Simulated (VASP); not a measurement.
# CsPbCl3 (Pm-3m) in VASP: further runs

Aim: see how the results for CsPbCl3 move with the level of theory and the settings. Levels: LDA, PBE, revPBE+D3(BJ). Tasks: single point.

Program: VASP 6.6.1. These are calculated values, not measurements. Logs are shortened: lines on timing, memory, paths and dates and some standing lists are left out, and cuts for length are marked.

**1. The cell of the first run**

It takes space group Pm-3m (No. 221, cubic). The conventional cell has a = 5.680 Å, b = 5.680 Å, c = 5.680 Å, α = 90.00°, β = 90.00°, γ = 90.00°. Cs (site symmetry m-3m) has 12 Cl at 4.02 Å and 8 Pb at 4.92 Å within 5.3 Å. Pb (site symmetry m-3m) has 6 Cl at 2.84 Å within 3.7 Å. Within 3.7 Å of Cl (site symmetry 4/mmm) lie 2 Pb at 2.84 Å.

**2. Single point, LDA**

INCAR reads:

```
  ALGO = Normal
  EDIFF = 1E-6
  ENCUT = 500
  GGA_COMPAT = F
  ISIF = 2
  ISMEAR = 0
  LASPH = T
  LCHARG = F
  LREAL = F
  LWAVE = F
  NBANDS = 30
  NELM = 120
  PREC = Accurate
  SIGMA = 0.1
```

KPOINTS reads:

```
k-points
0
Gamma
  2 2 2
```

POSCAR reads:

```
CsPbCl3
1.0
    5.6798447700      0.0000000000      0.0000000000
    0.0000000000      5.6798447700      0.0000000000
    0.0000000000      0.0000000000      5.6798447700
Cs Pb Cl
1 1 3
Direct
    0.0000000000      0.0000000000      0.0000000000
    0.5000000000      0.5000000000      0.5000000000
    0.0000000000      0.5000000000      0.5000000000
    0.5000000000      0.0000000000      0.5000000000
    0.5000000000      0.5000000000      0.0000000000
```

Potentials or basis: VASP PAW LDA potentials, release 64 (Cs_sv, Pb_d, Cl).

Launch:

```console
cat potpaw_LDA.64/Cs_sv/POTCAR potpaw_LDA.64/Pb_d/POTCAR potpaw_LDA.64/Cl/POTCAR > POTCAR
mpirun -np 1 vasp_std > vasp.out
```

OUTCAR:

```text
EDIFF = 1E-6
   ENCUT = 500
   ISIF = 2
   ISMEAR = 0
   LASPH = T
   LREAL = F
   NELM = 120
   PREC = Accurate

 ion  position               nearest neighbor table
   1  0.000  0.000  0.000-
   2  0.500  0.500  0.500-   3 2.84   4 2.84   5 2.84   5 2.84   4 2.84   3 2.84
   3  0.000  0.500  0.500-   2 2.84   2 2.84
   4  0.500  0.000  0.500-   2 2.84   2 2.84
   5  0.500  0.500  0.000-   2 2.84   2 2.84

  LATTYP: Found a simple cubic cell.
 ALAT       =     5.6798447700

  Lattice vectors:

 A1 = (   5.6798447700,   0.0000000000,   0.0000000000)
 A2 = (   0.0000000000,   5.6798447700,   0.0000000000)
 A3 = (   0.0000000000,   0.0000000000,   5.6798447700)

Analysis of symmetry for initial positions (statically):
=====================================================================
 Subroutine PRICEL returns:
 Original cell was already a primitive cell.

 Routine SETGRP: Setting up the symmetry group for a
 simple cubic supercell.

 Subroutine GETGRP returns: Found 48 space group operations
 (whereof 48 operations were pure point group operations)
 out of a pool of 48 trial point group operations.

The static configuration has the point symmetry O_h .

Analysis of symmetry for dynamics (positions and initial velocities):
=====================================================================
 Subroutine PRICEL returns:
 Original cell was already a primitive cell.

 Routine SETGRP: Setting up the symmetry group for a
 simple cubic supercell.

 Subroutine GETGRP returns: Found 48 space group operations
 (whereof 48 operations were pure point group operations)
 out of a pool of 48 trial point group operations.

The dynamic configuration has the point symmetry O_h .

 Subroutine INISYM returns: Found 48 space group operations
 (whereof 48 operations are pure point group operations),
 and found     1 'primitive' translations

----------------------------------------------------------------------------------------

                                     Primitive cell

  volume of cell :     183.2354

  direct lattice vectors                    reciprocal lattice vectors
[... 67 lines left out ...]
   LNONCOLLINEAR =      F non collinear calculations
   LSORBIT =      F    spin-orbit coupling
   LASPH  =      T    aspherical Exc in radial PAW
   ENCUT  =  500.0 eV  36.75 Ry    6.06 a.u.  10.36 10.36 10.36*2*pi/ulx,y,z
   NELM   =    120;   NELMIN=  2; NELMDL= -5     # of ELM steps
   EDIFF  = 0.1E-05   stopping-criterion for ELM
   LREAL  =      F    real-space projection
   EDIFFG = 0.1E-04   stopping-criterion for IOM
   NSW    =      0    number of steps for IOM
   IBRION =     -1    ionic relax: 0-MD 1-quasi-New 2-CG
   NFREE  =      0    steps in history (QN), initial steepest desc. (CG)
   ISIF   =      2    stress and relaxation
   ISYM   =      2    0-nonsym 1-usesym 2-fastsym
   POTIM  = 0.5000    time-step for ionic-motion
   TEBEG  =    0.0;   TEEND  =   0.0 temperature during run
   PSTRESS=    0.0 pullay stress
   NELECT =      44.0000    total number of electrons
   NUPDOWN=      -1.0000    fix difference up-down
   EMIN   =  10.00;   EMAX   =-10.00  energy-range for DOS
   EFERMI =   0.00;   METHOD = LEGACY
   ISMEAR =     0;   SIGMA  =   0.10  broadening in eV -4-tet -1-fermi 0-gaus
   EFERMI_NEDOS =   21; number of points for ismear=-14 and -15
   IALGO  =     38    algorithm
   IMIX   =      4    mixing-type and parameters
     AMIX     =   0.40;   BMIX     =  1.00
     AMIX_MAG =   1.60;   BMIX_MAG =  1.00
  volume/ion in A,a.u.               =      36.65       247.31
  Fermi-wavevector in a.u.,A,eV,Ry     =   1.017550  1.922891 14.087592  1.035409
  Thomas-Fermi vector in A             =   2.150958
   LORBIT       =      0    0 simple, 1 ext, 2 COOP (PROOUT), +10 PAW based schemes
   GGA     = CA    functional components
   LHFCALC =     F    Hartree Fock is set to
   AEXX    =    0.0000 exact exchange contribution
   IVDW    =     0    specifies the selected vdW correction
   LEPSILON=     F    determine dielectric tensor
   LRPA    =     F    only Hartree local field effects (RPA)
 non-spin polarized calculation
 Gauss-broadening in eV      SIGMA  =   0.10
  energy-cutoff  :      500.00
  volume of cell :      183.24
 maximum number of plane-waves:      4697
 NGX is ok and might be reduce to    42

 number of electron      44.0000003 magnetization

 Free energy of the ion-electron system (eV)
  ---------------------------------------------------
  ext. energy  EPLUGINS =         0.00000000
  ---------------------------------------------------
  free energy    TOTEN  =       -18.76856352 eV

  energy without entropy =      -18.76856352  energy(sigma->0) =      -18.76856352

 E-fermi :   1.5862     XC(G=0):  -8.1113

 val. band max:        1.0989260651   @ k =   0.5000   0.5000   0.5000
 cond. band min:       2.8900957118   @ k =   0.5000   0.5000   0.5000
 fundamental gap:      1.7911696467
 Fermi energy:         1.5861593870

 k-point     1 :       0.0000    0.0000    0.0000
  band No.  band energies     occupation
      1     -19.9717      2.00000
      2     -15.6431      2.00000
      3     -15.6431      2.00000
      4     -15.4623      2.00000
      5     -15.4623      2.00000
      6     -15.4623      2.00000
[... 121 lines left out ...]
     29       6.6604      0.00000
     30       7.9277      0.00000

------------------------ aborting loop because EDIFF is reached ----------------------------------------

  FORCE on cell =-STRESS in cart. coord.  units (eV):
  Direction    XX          YY          ZZ          XY          YZ          ZX
  --------------------------------------------------------------------------------------
  -------------------------------------------------------------------------------------
  Total       -0.9970274     -0.9970274     -0.9970274     -0.0000000      0.0000000      0.0000000
  in kB       -8.7178273     -8.7178273     -8.7178273     -0.0000000      0.0000000      0.0000000
  external PRESSURE =      -8.7178273 kB  Pullay stress =       0.0000000 kB

 VOLUME and BASIS-vectors are now :
 -----------------------------------------------------------------------------
  energy-cutoff  :      500.00
  volume of cell :      183.24
      direct lattice vectors                 reciprocal lattice vectors
     5.679844770  0.000000000  0.000000000     0.176061150  0.000000000  0.000000000
     0.000000000  5.679844770  0.000000000     0.000000000  0.176061150  0.000000000
     0.000000000  0.000000000  5.679844770     0.000000000  0.000000000  0.176061150

 POSITION                                       TOTAL-FORCE (eV/Angst)
 -----------------------------------------------------------------------------------
      0.00000      0.00000      0.00000         0.000000      0.000000      0.000000
      2.83992      2.83992      2.83992         0.000000      0.000000      0.000000
      0.00000      2.83992      2.83992         0.000000      0.000000      0.000000
      2.83992      0.00000      2.83992         0.000000      0.000000      0.000000
      2.83992      2.83992      0.00000         0.000000      0.000000      0.000000
 -----------------------------------------------------------------------------------
    total drift:                                0.000000     -0.000000     -0.000000

  FREE ENERGIE OF THE ION-ELECTRON SYSTEM (eV)
  ---------------------------------------------------
  free  energy   TOTEN  =       -18.7685635221 eV

  energy  without entropy=      -18.7685635221  energy(sigma->0) =      -18.76856352
```

stdout:

```text
POSCAR found type information on POSCAR CsPbCl
 POSCAR found :  3 types and       5 ions
 scaLAPACK will be used
 LDA part: xc-table for (Slater(with rela. corr.)+CA(PZ))
 , standard interpolation
 POSCAR, INCAR and KPOINTS ok, starting setup
 FFT: planning ... GRIDC
 FFT: planning ... GRID_SOFT
 FFT: planning ... GRID
 WAVECAR not read
 entering main loop
```

Run time: 25 s. Hardware: 1 thread of Intel Xeon Platinum 8375C at 2.90GHz (Ice Lake), shared host; peak memory 0.21 GiB.

What came out:

```
Free energy            : -18.7686 eV
Pressure               : -0.9 GPa
Band gap on the k mesh : 1.79 eV
```

Caveat: the k points lie up to 0.55 Å⁻¹ apart; spin-orbit coupling is left out, which moves the levels of the heavy elements. A k mesh can miss the band edges.

**3. Single point, PBE**

INCAR reads:

```
SYSTEM = CsPbCl3
PREC = Accurate
ENCUT = 500
EDIFF = 1E-6
ISMEAR = 0
SIGMA = 0.1
LREAL = .False.
LASPH = .True.
NELM = 120
ALGO = Normal
ISIF = 2
LWAVE = .False.
LCHARG = .False.
GGA = PE
NBANDS = 30
GGA_COMPAT = .False.
```

KPOINTS reads:

```
regular mesh
0
Gamma
  2 2 2
  0 0 0
```

POSCAR is that of step 2.

Potentials or basis: VASP PAW PBE potentials, release 64 (Cs_sv, Pb_d, Cl).

Launch:

```console
cat potpaw_PBE.64/Cs_sv/POTCAR potpaw_PBE.64/Pb_d/POTCAR potpaw_PBE.64/Cl/POTCAR > POTCAR
mpirun -np 1 vasp_std > vasp.out
```

It took 23 s on 1 thread of Intel Xeon Platinum 8375C at 2.90GHz (Ice Lake), shared host; peak memory 0.25 GiB.

The run converged. Its results:

| Property | Result |
| --- | --- |
| Free energy | -17.0343 eV |
| Pressure | 1.8 GPa |
| Band gap on the k mesh | 2.04 eV |

Levels at points of the mesh, in eV from the valence-band top:
| k point | band 18 | band 19 | band 20 | band 21 | band 22 | band 23 | band 24 | band 25 | band 26 | band 27 |
| --- | --- | --- | --- | --- | --- | --- | --- | --- | --- | --- |
| (0.00, 0.00, 0.00) | -2.29 | -2.29 | -2.20 | -2.20 | -2.20 | 3.54 | 4.56 | 4.56 | 5.45 | 5.45 |
| (0.50, 0.00, 0.00) | -2.39 | -2.39 | -2.30 | -2.30 | -1.52 | 3.04 | 4.87 | 5.36 | 5.36 | 5.42 |
| (0.50, 0.50, 0.00) | -2.47 | -2.47 | -2.45 | -1.90 | -0.74 | 2.58 | 2.58 | 4.98 | 5.58 | 5.89 |
| (0.50, 0.50, 0.50) | -2.44 | -1.89 | -1.89 | -1.89 | 0.00 | 2.04 | 2.04 | 2.04 | 5.30 | 5.76 |

Caveat: the k points lie up to 0.55 Å⁻¹ apart; spin-orbit coupling is left out, which moves the levels of the heavy elements.

**4. Single point, PBE**

INCAR reads:

```
PREC = Accurate
ENCUT = 500
EDIFF = 1E-6
ISMEAR = 0
SIGMA = 0.1
LREAL = F
LASPH = T
NELM = 120
ALGO = Normal
ISIF = 2
LWAVE = F
LCHARG = T
GGA = PE
LELF = T
LVHAR = T
NBANDS = 30
GGA_COMPAT = F
```

KPOINTS reads:

```
Automatic mesh
0
Gamma
  2 2 2
```

POSCAR is that of step 3.

Launch:

```console
cat potpaw_PBE.64/Cs_sv/POTCAR potpaw_PBE.64/Pb_d/POTCAR potpaw_PBE.64/Cl/POTCAR > POTCAR
mpirun -np 1 vasp_std > vasp.out
```

Run time: 26 s. Hardware: 1 thread of Intel Xeon Platinum 8375C at 2.90GHz (Ice Lake), shared host; peak memory 0.25 GiB.

Results (log left out):

* Free energy: -17.0343 eV
* Pressure: 1.8 GPa
* Band gap on the k mesh: 2.04 eV

Levels at points of the mesh, in eV from the valence-band top:
```tsv
k point	band 18	band 19	band 20	band 21	band 22	band 23	band 24	band 25	band 26	band 27
(0.00, 0.00, 0.00)	-2.29	-2.29	-2.20	-2.20	-2.20	3.54	4.56	4.56	5.45	5.45
(0.50, 0.00, 0.00)	-2.39	-2.39	-2.30	-2.30	-1.52	3.04	4.87	5.36	5.36	5.42
(0.50, 0.50, 0.00)	-2.47	-2.47	-2.45	-1.90	-0.74	2.58	2.58	4.98	5.58	5.89
(0.50, 0.50, 0.50)	-2.44	-1.89	-1.89	-1.89	0.00	2.04	2.04	2.04	5.30	5.76
```

Caveat: the k points lie up to 0.55 Å⁻¹ apart; spin-orbit coupling is left out, which moves the levels of the heavy elements. A k mesh can miss the band edges.

**5. Single point, revPBE+D3(BJ)**

INCAR reads:

```
ALGO = Normal ; EDIFF = 1E-6
ENCUT = 500 ; GGA = RE
GGA_COMPAT = False ; ISIF = 2
ISMEAR = -1 ; ISYM = 0
IVDW = 12 ; LASPH = True
LCHARG = False ; LREAL = False
LWAVE = False ; NBANDS = 30
NELECT = 44.5 ; NELM = 120
PREC = Accurate ; SIGMA = 0.27211386245988
```

KPOINTS reads:

```
k-points
0
Gamma
  2 2 2
```

POSCAR is that of step 4.

Potentials or basis: VASP PAW PBE potentials, release 64 (Cs_sv, Pb_d, Cl).

Launch:

```console
cat potpaw_PBE.64/Cs_sv/POTCAR potpaw_PBE.64/Pb_d/POTCAR potpaw_PBE.64/Cl/POTCAR > POTCAR
mpirun -np 1 vasp_std > vasp.out
```

OUTCAR:

```text
EDIFF = 1E-6
   ENCUT = 500
   GGA = RE
   ISIF = 2
   ISMEAR = -1
   ISYM = 0
   IVDW = 12
   LASPH = True
   LREAL = False
   NELECT = 44.5
   NELM = 120
   PREC = Accurate
 IVDW          = 12

 ion  position               nearest neighbor table
   1  0.000  0.000  0.000-
   2  0.500  0.500  0.500-   3 2.84   4 2.84   5 2.84   5 2.84   4 2.84   3 2.84
   3  0.000  0.500  0.500-   2 2.84   2 2.84
[... 411 lines left out ...]

 E8    (eV) :    -1.2560

  FORCE on cell =-STRESS in cart. coord.  units (eV):
  Direction    XX          YY          ZZ          XY          YZ          ZX
  --------------------------------------------------------------------------------------
  -------------------------------------------------------------------------------------
  Total       5.81306     5.81305     5.81303    -0.00001     0.00000     0.00000
  in kB      50.82836    50.82822    50.82808    -0.00005     0.00000     0.00003
  external pressure =       50.83 kB  Pullay stress =        0.00 kB

 VOLUME and BASIS-vectors are now :
 -----------------------------------------------------------------------------
  energy-cutoff  :      500.00
  volume of cell :      183.24
      direct lattice vectors                 reciprocal lattice vectors
     5.679844770  0.000000000  0.000000000     0.176061150  0.000000000  0.000000000
     0.000000000  5.679844770  0.000000000     0.000000000  0.176061150  0.000000000
     0.000000000  0.000000000  5.679844770     0.000000000  0.000000000  0.176061150

 POSITION                                       TOTAL-FORCE (eV/Angst)
 -----------------------------------------------------------------------------------
      0.00000      0.00000      0.00000         0.000003      0.000005      0.000001
      2.83992      2.83992      2.83992        -0.000005     -0.000001      0.000002
      0.00000      2.83992      2.83992         0.000004     -0.000004     -0.000005
      2.83992      0.00000      2.83992         0.000004     -0.000004      0.000002
      2.83992      2.83992      0.00000        -0.000007      0.000003     -0.000000
 -----------------------------------------------------------------------------------
    total drift:                               -0.000007     -0.000018      0.000003

  FREE ENERGIE OF THE ION-ELECTRON SYSTEM (eV)
  ---------------------------------------------------
  free  energy   TOTEN  =       -16.1525830737 eV

  energy  without entropy=      -15.8603290387  energy(sigma->0) =      -16.00645606
```

It took 44 s on 1 thread of Intel Xeon Platinum 8375C at 2.90GHz (Ice Lake), shared host; peak memory 0.26 GiB.

Results:

| Quantity | Value |
| --- | --- |
| Free energy | -16.1526 eV |
| Dispersion energy per atom | -0.355 eV |

Levels at points of the mesh, in eV from the Fermi level:
```
           k point  band 18  band 19  band 20  band 21  band 22  band 23  band 24  band 25  band 26  band 27
(0.00, 0.00, 0.00)    -4.67    -4.67    -4.55    -4.55    -4.55     1.15     2.06     2.06     2.95     2.95
(0.50, 0.00, 0.00)    -4.77    -4.77    -4.66    -4.66    -3.66     1.08     2.45     2.88     3.22     3.22
(0.00, 0.50, 0.00)    -4.77    -4.77    -4.66    -4.66    -3.66     1.08     2.45     2.88     3.22     3.22
(0.00, 0.00, 0.50)    -4.77    -4.77    -4.66    -4.66    -3.66     1.08     2.45     2.88     3.22     3.22
(0.50, 0.50, 0.00)    -4.84    -4.84    -4.66    -4.28    -2.83     0.62     0.62     2.92     3.03     3.38
(0.00, 0.50, 0.50)    -4.84    -4.84    -4.66    -4.28    -2.83     0.62     0.62     2.92     3.03     3.38
(0.50, 0.00, 0.50)    -4.84    -4.84    -4.66    -4.28    -2.83     0.62     0.62     2.92     3.03     3.38
(0.50, 0.50, 0.50)    -4.66    -4.27    -4.27    -4.27    -2.07     0.05     0.05     0.05     2.87     3.27
```

Caveat: the k points lie up to 0.55 Å⁻¹ apart; the cell carries a net charge on a neutralising background, which shifts energy and pressure; the cell is charged against a uniform background, so pressure and absolute levels hang on convention; three body term missing; so wide a smearing shifts energies and pressures; the PAW data sets were made with another functional, which shifts forces and pressure a little; spin-orbit coupling is left out, which moves the levels of the heavy elements.
